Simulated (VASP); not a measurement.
Input of a VASP 6.6.1 run:

INCAR

```
SYSTEM = HfIn4SiO6
  PREC = Accurate
  ENCUT = 520
  EDIFF = 1E-6
  ISMEAR = -1
  SIGMA = 0.05
  LREAL = .False.
  LASPH = .True.
  NELM = 80
  ALGO = Normal
  ISIF = 2
  LWAVE = .False.
  LCHARG = .False.
  GGA = PE
  NBANDS = 63
```

File KPOINTS:

```
Automatic mesh
0
Gamma
  4 4 3
  0 0 0
```

Contents of POSCAR:

```
HfIn4SiO6
1.0
    2.7109872226     -4.6954918744      0.0055520267
    2.7109872226      4.6954918744      0.0055520267
   -1.8567004947      0.0000000000      7.3993524108
Hf In Si O
1 4 1 6
Direct
    0.2049261185      0.7950738815      0.0000000000
    0.3718957938      0.6281042062      0.5000000000
    0.5382874114      0.4617125886      0.0000000000
    0.0352800083      0.9647199917      0.5000000000
    0.7076027459      0.2923972541      0.5000000000
    0.8716074099      0.1283925901      0.0000000000
    0.1067431817      0.0685068611      0.8660925673
    0.9314931389      0.8932568183      0.1339074327
    0.8405751108      0.3781202885      0.8661845432
    0.6218797115      0.1594248892      0.1338154568
    0.1977880039      0.4692386344      0.1339399769
    0.5307613656      0.8022119961      0.8660600231
```

Potentials or basis: VASP PAW PBE potentials, release 64 (Hf_pv, In_d, Si, O).

Launch:

```sh
$ cat potpaw_PBE.64/Hf_pv/POTCAR potpaw_PBE.64/In_d/POTCAR potpaw_PBE.64/Si/POTCAR potpaw_PBE.64/O/POTCAR > POTCAR
$ mpirun -np 1 vasp_std > vasp.out
```

What does it give for the band gap on the k mesh?

Zero (bands 51 and 52 overlap by 1.15 eV).

Predict the largest force.

0.138 eV/Å.

What does it give for the pressure?

-0.4 GPa.

Stress tensor (GPa, compression positive):
```
-0.49  0.00  0.00
 0.00 -0.49  0.00
 0.00  0.00 -0.34
```

Caveat: spin-orbit coupling is left out, which moves the levels of the heavy elements.

Run time: the PBE single point behind this (12 atoms in its input) took 2.5 min on one MPI rank of Intel Xeon 6975P-C (Granite Rapids). The host was shared with other jobs.
